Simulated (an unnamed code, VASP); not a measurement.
# LaZn2Rh2: VASP beside the unnamed code

```
CELL_PARAMETERS angstrom
0.00000 4.23664 0.00000
4.23664 0.00000 0.00000
2.11832 2.11832 -5.43646
ATOMIC_POSITIONS crystal
Rh 0.75000 0.25000 0.50000
Rh 0.25000 0.75000 0.50000
La 0.00000 0.00000 0.00000
Zn 0.37800 0.37800 0.24400
Zn 0.62200 0.62200 0.75600
```

Alike in both runs: task single point; functional PBEsol; k mesh 9 × 9 × 9; occupations gaussian, width 0.1019 eV; no spin polarisation.

```csv
,VASP,unnamed code
version,VASP 6.6.1,unnamed code
potentials or method,"VASP PAW PBE potentials, release 64 (Rh_pv, La, Zn)",PAW plane waves
plane-wave cutoff (eV),520,420
valence electrons in the cell,65,69
```

|  | VASP | unnamed code | unnamed code less VASP |
| --- | --- | --- | --- |
| pressure (GPa) | -8.3 | -8.5 | -0.21 |
| traceless stress, the component that is largest in VASP (GPa) | -4.27 | -4.28 | -0.009 |
| rms of the force components (eV/Å) | 0.033 | 0.042 | +0.0086 |

VASP's potentials were made for PBE, not for PBEsol. Atom by atom the forces differ by 0.009 eV/Å (rms over components). VASP's potentials hold 65 valence electrons a cell and the unnamed code's 69, so a difference there can come from the potentials and not from the codes.

Spin-orbit coupling is off throughout.
